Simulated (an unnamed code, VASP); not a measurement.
## SiGe2: VASP beside the unnamed code

Contents of INCAR:

```
PREC = Accurate ; ENCUT = 410
EDIFF = 1E-6 ; ISMEAR = 0
SIGMA = 0.1 ; LREAL = False
LASPH = True ; NELM = 200
ALGO = Normal ; ISIF = 2
LWAVE = False ; LCHARG = True
ISPIN = 2 ; MAGMOM = 0 0 2
LORBIT = 11 ; LDIPOL = True
IDIPOL = 3 ; DIPOL = 0.5 0.5 0.303
GGA = PE ; IVDW = 12
LELF = True ; LVHAR = True
LVACPOTAV = True ; NBANDS = 27
GGA_COMPAT = False ; NELMDL = -8
```

KPOINTS

```
regular mesh
0
Gamma
  9 9 1
```

The input POSCAR:

```
SiGe2
1.0
    4.0226895335      0.0000000000      0.0000000000
   -2.0113447668      3.4837513276      0.0000000000
    0.0000000000      0.0000000000     17.7842610211
Ge Si
2 1
Direct
    0.3333333333      0.6666666667      0.2633936274
    0.6666666667      0.3333333333      0.2249179764
    1.2222222222      1.1111111111      0.4208362109
```

Input for the unnamed code:

```yaml
crystal:
  lattice:
    - [4.0226895335, 0.0, 0.0]
    - [-2.0113447668, 3.4837513276, 0.0]
    - [0.0, 0.0, 17.7842610211]
  atoms:
    - { symbol: Ge, position: [0.3333333333, 0.6666666667, 0.2633936274] }
    - { symbol: Ge, position: [0.6666666667, 0.3333333333, 0.2249179764] }
    - { symbol: Si, position: [1.2222222222, 1.1111111111, 0.4208362109], spin: 2.0 }
basis:
  ecutwfc: 420
kpoints:
  mp_grid: { grid: [9, 9, 1] }
hamiltonian:
  xc: pbe
  pseudopotentials: { kind: paw, paw: { folder: soft_1 } }
  dispersion: d3bj
scf:
  occupations: { method: gaussian, width: 0.1 }
output:
  forces: true
  eigenvalues: true
  populations: true
magnetization:
  spin_polarized: true
efield:
  axis: 3
  dipole_correction: true
  ramp_width: 0.04
```

Alike in both runs: task single point; functional PBE; dispersion D3(BJ); k mesh 9 × 9 × 1; occupations gaussian, width 0.1 eV; collinear spin.

|  | VASP | unnamed code |
| --- | --- | --- |
| version | VASP 6.6.1 | unnamed code |
| potentials or method | VASP PAW PBE potentials, release 64 (Ge_d, Si) | scalar-relativistic, plane waves, PAW |
| plane-wave cutoff (eV) | 410 | 420 |
| valence electrons in the cell | 32 | 32 |

|  | VASP | unnamed code | unnamed code less VASP |
| --- | --- | --- | --- |
| gap on the k mesh at the Fermi level (eV) | none | none | - |
| rms of the force components (eV/Å) | 0.542 | 0.543 | +0.0015 |
| net moment per atom (μB) | 0.00 | 0.00 | 0.000 |
| work function, face that differs most (eV) | 4.12 | 4.12 | +0.001 |

Atom by atom the forces differ by 0.002 eV/Å (rms over components). A gap of «none» marks a metal or a gap that the smearing closes. The unnamed code's warnings: seeded moment not kept.

Run times:

- unnamed code: 24 s of wall time on 1 thread of an AMD EPYC 9R45 (Zen 5), started by `dft run input.yaml --threads 1 --pin off --max-ram 3072MiB --backend cpu --events-out ev --progress --plain --runs-dir out`.

Each run was timed once on a shared host, so it is rough. A run may also have computed things that aren't shown. The unnamed code was a development build.
